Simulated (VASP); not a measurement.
# NaI4 (P4/mmm) in VASP: notebook

Runs on NaI4. Level: PBE+D3(BJ). Tasks: single point, relaxation of cell and atoms.

All numbers are computed with VASP 6.6.1; they aren't measurements. Logs are shortened: lines on timing, memory, paths and dates and some standing lists are left out, and cuts for length are marked.

## (1) The cell of the first run

It takes space group P4/mmm (No. 123, tetragonal). Conventional cell: a = 4.405 Å, b = 4.405 Å, c = 7.506 Å, α = 90.00°, β = 90.00°, γ = 90.00°. Within 3.7 Å of Na (site symmetry 4/mmm) lie 8 I at 2.82 Å. Within 3.7 Å of I (site symmetry 2mm) lie 2 Na at 2.82 Å and 5 I at 3.11 to 3.52 Å.

## (2) Single point, PBE+D3(BJ)

Input file INCAR:

```
  ALGO = Normal
  EDIFF = 1E-6
  ENCUT = 520
  GGA = PE
  ISIF = 2
  ISMEAR = 0
  IVDW = 12
  LASPH = True
  LCHARG = True
  LELF = True
  LREAL = False
  LVHAR = True
  LWAVE = False
  NBANDS = 26
  NELM = 80
  PREC = Accurate
  SIGMA = 0.1
```

Input file KPOINTS:

```
k-points
0
Gamma
  4 4 2
```

Input file POSCAR:

```
NaI4
1.0
    4.4045436000      0.0000000000      0.0000000000
    0.0000000000      4.4045436000      0.0000000000
    0.0000000000      0.0000000000      7.5063179100
Na I
1 4
Direct
    0.5000000000      0.5000000000      0.0000000000
    0.0000000000      0.5000000000      0.7657761100
    0.5000000000      0.0000000000      0.7657761100
    0.0000000000      0.5000000000      0.2342238900
    0.5000000000      0.0000000000      0.2342238900
```

Potentials or basis: VASP PAW PBE potentials, release 64 (Na_pv, I).

On the command line:

```sh
> cat potpaw_PBE.64/Na_pv/POTCAR potpaw_PBE.64/I/POTCAR > POTCAR
> mpirun -np 1 vasp_std > vasp.out
```

OUTCAR:

```text
EDIFF = 1E-6
   ENCUT = 520
   GGA = PE
   ISIF = 2
   ISMEAR = 0
   IVDW = 12
   LASPH = True
   LREAL = False
   NELM = 80
   PREC = Accurate
 IVDW          = 12

 ion  position               nearest neighbor table
   1  0.500  0.500  0.000-   2 2.82   3 2.82   4 2.82   5 2.82   3 2.82   5 2.82   2 2.82   4 2.82

   2  0.000  0.500  0.766-   1 2.82   1 2.82   3 3.11   3 3.11   3 3.11   3 3.11   4 3.52
   3  0.500  0.000  0.766-   1 2.82   1 2.82   2 3.11   2 3.11   2 3.11   2 3.11   5 3.52
   4  0.000  0.500  0.234-   1 2.82   1 2.82   5 3.11   5 3.11   5 3.11   5 3.11   2 3.52
   5  0.500  0.000  0.234-   1 2.82   1 2.82   4 3.11   4 3.11   4 3.11   4 3.11   3 3.52

  LATTYP: Found a simple tetragonal cell.
 ALAT       =     4.4045436000
 C/A-ratio  =     1.7042215021

  Lattice vectors:

 A1 = (   4.4045436000,   0.0000000000,   0.0000000000)
 A2 = (   0.0000000000,   4.4045436000,   0.0000000000)
 A3 = (   0.0000000000,   0.0000000000,   7.5063179100)

Analysis of symmetry for initial positions (statically):
=====================================================================
 Subroutine PRICEL returns:
 Original cell was already a primitive cell.

 Routine SETGRP: Setting up the symmetry group for a
 simple tetragonal supercell.

 Subroutine GETGRP returns: Found 16 space group operations
 (whereof 16 operations were pure point group operations)
 out of a pool of 16 trial point group operations.

The static configuration has the point symmetry D_4h.

Analysis of symmetry for dynamics (positions and initial velocities):
=====================================================================
 Subroutine PRICEL returns:
 Original cell was already a primitive cell.

 Routine SETGRP: Setting up the symmetry group for a
 simple tetragonal supercell.

 Subroutine GETGRP returns: Found 16 space group operations
 (whereof 16 operations were pure point group operations)
 out of a pool of 16 trial point group operations.

The dynamic configuration has the point symmetry D_4h.

 Subroutine INISYM returns: Found 16 space group operations
 (whereof 16 operations are pure point group operations),
 and found     1 'primitive' translations

----------------------------------------------------------------------------------------

                                     Primitive cell

  volume of cell :     145.6226

  direct lattice vectors                    reciprocal lattice vectors
     4.404543600  0.000000000  0.000000000     0.227038279  0.000000000  0.000000000
     0.000000000  4.404543600  0.000000000     0.000000000  0.227038279  0.000000000
     0.000000000  0.000000000  7.506317910     0.000000000  0.000000000  0.133221109

  length of vectors
     4.404543600  4.404543600  7.506317910     0.227038279  0.227038279  0.133221109

  position of ions in fractional coordinates (direct lattice)
     0.500000000  0.500000000  0.000000000
     0.000000000  0.500000000  0.765776110
     0.500000000  0.000000000  0.765776110
     0.000000000  0.500000000  0.234223890
     0.500000000  0.000000000  0.234223890

  ion indices of the primitive-cell ions
   primitive index   ion index
                 1           1
                 2           2
                 3           3
                 4           4
                 5           5

----------------------------------------------------------------------------------------

 KPOINTS: k-points

Automatic generation of k-mesh.
 Grid dimensions read from file:
 generate k-points for:    4    4    2

 Generating k-lattice:

  Cartesian coordinates                     Fractional coordinates (reciprocal lattice)
     0.056759570  0.000000000  0.000000000     0.250000000  0.000000000  0.000000000
     0.000000000  0.056759570  0.000000000     0.000000000  0.250000000  0.000000000
     0.000000000  0.000000000  0.066610555     0.000000000  0.000000000  0.500000000

  Length of vectors
     0.056759570  0.056759570  0.066610555

  Shift w.r.t. Gamma in fractional coordinates (k-lattice)
     0.000000000  0.000000000  0.000000000

 Subroutine IBZKPT returns following result:
 ===========================================

 Found     12 irreducible k-points:

 Following reciprocal coordinates:
            Coordinates               Weight
  0.000000  0.000000  0.000000      1.000000
  0.250000  0.000000  0.000000      4.000000
  0.500000  0.000000  0.000000      2.000000
  0.250000  0.250000  0.000000      4.000000
  0.500000  0.250000  0.000000      4.000000
  0.500000  0.500000  0.000000      1.000000
  0.000000  0.000000  0.500000      1.000000
  0.250000  0.000000  0.500000      4.000000
  0.500000  0.000000  0.500000      2.000000
  0.250000  0.250000  0.500000      4.000000
  0.500000  0.250000  0.500000      4.000000
  0.500000  0.500000  0.500000      1.000000
   k-points           NKPTS =     12   k-points in BZ     NKDIM =     12   number of bands    NBANDS=     26
   number of dos      NEDOS =    301   number of ions     NIONS =      5
   total plane-waves  NPLWV =  72576
   dimension x,y,z NGX =    36 NGY =   36 NGZ =   56
   dimension x,y,z NGXF=    72 NGYF=   72 NGZF=  112
   ions per type =               1   4
   NGX,Y,Z   is equivalent  to a cutoff of  13.59, 13.59, 12.40 a.u.
   NGXF,Y,Z  is equivalent  to a cutoff of  27.18, 27.18, 24.81 a.u.
 SYSTEM =  unknown system
   PREC   = accura    normal or accurate (medium, high low for compatibility)
   ISTART =      0    job   : 0-new  1-cont  2-samecut
   ICHARG =      2    charge: 1-file 2-atom 10-const
   ISPIN  =      1    spin polarized calculation?
   LNONCOLLINEAR =      F non collinear calculations
   LSORBIT =      F    spin-orbit coupling
   LASPH  =      T    aspherical Exc in radial PAW
   ENCUT  =  520.0 eV  38.22 Ry    6.18 a.u.   8.19  8.19 13.96*2*pi/ulx,y,z
   NELM   =     80;   NELMIN=  2; NELMDL= -5     # of ELM steps
   EDIFF  = 0.1E-05   stopping-criterion for ELM
   LREAL  =      F    real-space projection
   EDIFFG = 0.1E-04   stopping-criterion for IOM
   NSW    =      0    number of steps for IOM
   IBRION =     -1    ionic relax: 0-MD 1-quasi-New 2-CG
   NFREE  =      0    steps in history (QN), initial steepest desc. (CG)
   ISIF   =      2    stress and relaxation
   ISYM   =      2    0-nonsym 1-usesym 2-fastsym
   POTIM  = 0.5000    time-step for ionic-motion
   TEBEG  =    0.0;   TEEND  =   0.0 temperature during run
   PSTRESS=    0.0 pullay stress
   NELECT =      35.0000    total number of electrons
   NUPDOWN=      -1.0000    fix difference up-down
   EMIN   =  10.00;   EMAX   =-10.00  energy-range for DOS
   EFERMI =   0.00;   METHOD = LEGACY
   ISMEAR =     0;   SIGMA  =   0.10  broadening in eV -4-tet -1-fermi 0-gaus
   EFERMI_NEDOS =   21; number of points for ismear=-14 and -15
   IALGO  =     38    algorithm
   IMIX   =      4    mixing-type and parameters
     AMIX     =   0.40;   BMIX     =  1.00
     AMIX_MAG =   1.60;   BMIX_MAG =  1.00
  volume/ion in A,a.u.               =      29.12       196.54
  Fermi-wavevector in a.u.,A,eV,Ry     =   1.017860  1.923476 14.096158  1.036038
  Thomas-Fermi vector in A             =   2.151285
   LORBIT       =      0    0 simple, 1 ext, 2 COOP (PROOUT), +10 PAW based schemes
   GGA     = PE    functional components
   LHFCALC =     F    Hartree Fock is set to
   AEXX    =    0.0000 exact exchange contribution
   IVDW    =    12    specifies the selected vdW correction
   LEPSILON=     F    determine dielectric tensor
   LRPA    =     F    only Hartree local field effects (RPA)
 non-spin polarized calculation
 Gauss-broadening in eV      SIGMA  =   0.10
  energy-cutoff  :      520.00
  volume of cell :      145.62
 maximum number of plane-waves:      3944
 NGX is ok and might be reduce to    36

 number of electron      35.0000000 magnetization

 Free energy of the ion-electron system (eV)
  ---------------------------------------------------
  ext. energy  EPLUGINS =         0.00000000
  ---------------------------------------------------
  free energy    TOTEN  =        -6.13505660 eV

  energy without entropy =       -6.11566872  energy(sigma->0) =       -6.12536266

 E-fermi :   6.0332     XC(G=0):  -9.0812

 val. band max:        6.0190799579   @ k =   0.5000   0.2500   0.5000
 cond. band min:       6.1218050832   @ k =   0.5000   0.2500   0.0000
 fundamental gap:      0.1027251253
 Fermi energy:         6.0331685586

 k-point     1 :       0.0000    0.0000    0.0000
  band No.  band energies     occupation
      1     -18.0680      2.00000
      2     -18.0265      2.00000
      3     -18.0265      2.00000
      4      -9.1428      2.00000
      5      -8.5606      2.00000
      6      -5.7555      2.00000
[... 18 lines left out ...]
     25      11.7959      0.00000
     26      12.6326      0.00000

 k-point     2 :       0.2500    0.0000    0.0000
  band No.  band energies     occupation
      1     -18.0657      2.00000
      2     -18.0334      2.00000
      3     -18.0262      2.00000
      4      -8.7694      2.00000
      5      -8.2085      2.00000
      6      -6.4408      2.00000
[... 18 lines left out ...]
     25      13.3645      0.00000
     26      13.7978      0.00000

 k-point     3 :       0.5000    0.0000    0.0000
  band No.  band energies     occupation
      1     -18.0634      2.00000
      2     -18.0403      2.00000
      3     -18.0259      2.00000
      4      -7.7799      2.00000
      5      -7.7081      2.00000
      6      -7.2334      2.00000
[... 224 lines left out ...]
 k-point    11 :       0.5000    0.2500    0.5000
  band No.  band energies     occupation
      1     -18.0613      2.00000
      2     -18.0399      2.00000
      3     -18.0327      2.00000
      4      -7.5111      2.00000
      5      -7.4708      2.00000
      6      -7.2232      2.00000
[... 18 lines left out ...]
     25      14.3409      0.00000
     26      14.5778      0.00000

 k-point    12 :       0.5000    0.5000    0.5000
  band No.  band energies     occupation
      1     -18.0592      2.00000
      2     -18.0395      2.00000
      3     -18.0395      2.00000
      4      -7.3223      2.00000
      5      -7.3223      2.00000
      6      -7.0744      2.00000
[... 18 lines left out ...]
     25      14.5974      0.00000
     26      15.1355      0.00000

------------------------ aborting loop because EDIFF is reached ----------------------------------------

 Edisp (eV)   -1.89595

 E8    (eV) :    -0.8506

  FORCE on cell =-STRESS in cart. coord.  units (eV):
  Direction    XX          YY          ZZ          XY          YZ          ZX
  --------------------------------------------------------------------------------------
  -------------------------------------------------------------------------------------
  Total      14.54336    14.54336    11.91775     0.00000     0.00000    -0.00000
  in kB     160.00982   160.00982   131.12213     0.00000     0.00000    -0.00000
  external pressure =      150.38 kB  Pullay stress =        0.00 kB

 VOLUME and BASIS-vectors are now :
 -----------------------------------------------------------------------------
  energy-cutoff  :      520.00
  volume of cell :      145.62
      direct lattice vectors                 reciprocal lattice vectors
     4.404543600  0.000000000  0.000000000     0.227038279  0.000000000  0.000000000
     0.000000000  4.404543600  0.000000000     0.000000000  0.227038279  0.000000000
     0.000000000  0.000000000  7.506317910     0.000000000  0.000000000  0.133221109

 POSITION                                       TOTAL-FORCE (eV/Angst)
 -----------------------------------------------------------------------------------
      2.20227      2.20227      0.00000        -0.000000      0.000000      0.000000
      0.00000      2.20227      5.74816        -0.000000      0.000000     -1.531579
      2.20227      0.00000      5.74816        -0.000000      0.000000     -1.531579
      0.00000      2.20227      1.75816         0.000000      0.000000      1.531579
      2.20227      0.00000      1.75816         0.000000     -0.000000      1.531579
 -----------------------------------------------------------------------------------
    total drift:                                0.000000      0.000000     -0.000000

  FREE ENERGIE OF THE ION-ELECTRON SYSTEM (eV)
  ---------------------------------------------------
  free  energy   TOTEN  =        -8.0310112946 eV

  energy  without entropy=       -8.0116234201  energy(sigma->0) =       -8.02131736
```

Wall time 83 s (1 thread of Intel Xeon 8259CL, shared host); peak memory 0.26 GiB.

Results:

```yaml
Free_energy: -8.0310 eV
Pressure: 15.0 GPa
Largest_force: 1.532 eV/Å
Band_gap_on_the_k_mesh: zero (an odd number of electrons rules out a gap without spin polarisation)
Dispersion_energy_per_atom: -0.379 eV
```

Forces on the atoms (eV/Å):
```
Na   0.000  0.000  0.000
I    0.000  0.000 -1.532
I    0.000  0.000 -1.532
I    0.000  0.000  1.532
I    0.000  0.000  1.532
```

Stress tensor (GPa, compression positive):
```
16.00  0.00  0.00
 0.00 16.00  0.00
 0.00  0.00 13.11
```

Caveat: the k points lie up to 0.42 Å⁻¹ apart, too coarse for converged energies and pressures of a metal; spin-orbit coupling is left out, which moves the levels of the heavy elements; an odd number of electrons without spin polarisation forces a metal; a magnetic or distorted state may lie lower.

(Part 1 of 3 ends here.)

The gap in the log of VASP goes by the Fermi energy; the results here count the filled bands.